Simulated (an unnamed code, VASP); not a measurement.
# One calculation of IrO2, two programs

```xyz
6
Lattice="4.5288 0.0000 0.0000 0.0000 4.5288 0.0000 0.0000 0.0000 3.1799" Properties=species:S:1:pos:R:3 pbc="T T T"
Ir    2.2644    2.2644    1.5899
Ir    0.0000    0.0000    0.0000
O     3.1321    3.1321    0.0000
O     3.6612    0.8677    1.5899
O     1.3968    1.3968    0.0000
O     0.8677    3.6612    1.5899
```

Alike in both runs: functional PBE; k mesh 8 × 8 × 12; occupations gaussian, width 0.1 eV; no spin polarisation.

The unnamed code relaxed the structure, and its values are those at the end. VASP's run is a single point on that final structure, the one shown.

|  | VASP | unnamed code |
| --- | --- | --- |
| version | VASP 6.6.1 | unnamed code |
| potentials or method | VASP PAW PBE potentials, release 64 (Ir_sv_GW, O) | scalar-relativistic, plane waves, PAW |
| plane-wave cutoff (eV) | 700 | 420 |
| valence electrons in the cell | 58 | 58 |

```tsv
	VASP	unnamed code	unnamed code less VASP
gap on the k mesh at the Fermi level (eV)	none	none	-
pressure (GPa)	-0.3	0.0	+0.35
rms of the force components (eV/Å)	0.004	0.000	-0.0035
```

A gap of «none» marks a metal or a gap that the smearing closes. With one functional, cell and mesh, what is left measures potentials, basis and numerics.

Spin-orbit coupling is off throughout.

Run times:

- unnamed code: 50 s of wall time on 1 thread of an AMD EPYC 7R13 (Zen 3), started by `dft run input.yaml --threads 1 --pin off --max-ram 2048MiB --backend cpu --events-out ev --progress --plain --runs-dir out`.

Each run was timed once on a shared host, so it is rough. The unnamed code's time covers its whole relaxation, of 7 steps. The unnamed code was a development build.
